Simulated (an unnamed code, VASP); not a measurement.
**Be in VASP and in the unnamed code**

```
Be
1.0
     2.02584    0.00000    0.00000
     0.00000    2.02584    0.00000
     0.00000    0.00000    2.61246
Be
1
Direct
  0.00000 0.00000 0.00000
```

Alike in both runs: functional PBE; k mesh 10 × 10 × 8; occupations gaussian, width 0.1 eV; no spin polarisation.

The unnamed code relaxed the structure, and its values are those at the end. VASP's run is a single point on that final structure, the one shown.

|  | VASP | unnamed code |
| --- | --- | --- |
| version | VASP 6.6.1 | unnamed code |
| potentials or method | VASP PAW PBE potentials, release 64 (Be) | scalar-relativistic, plane waves, PAW |
| plane-wave cutoff (eV) | 520 | 420 |
| valence electrons in the cell | 2 | 2 |

```tsv
	VASP	unnamed code	unnamed code less VASP
gap on the k mesh at the Fermi level (eV)	none	none	-
pressure (GPa)	0.2	0.1	-0.09
```

A gap of «none» marks a metal or a gap that the smearing closes. With one functional, cell and mesh, what is left measures potentials, basis and numerics.

Time and hardware:

- unnamed code: 15 s of wall time on 1 thread of an Intel Xeon at 2.5 GHz (Skylake/Cascade Lake), started by `dft run input.yaml --threads 1 --pin off --max-ram 2560MiB --backend cpu --events-out ev --progress --plain --runs-dir out`.

Each run was timed once on a host shared with other jobs, which can slow it. The unnamed code's time covers its whole relaxation, of 13 steps. The unnamed code was a development build. These times show the scale of the cost.
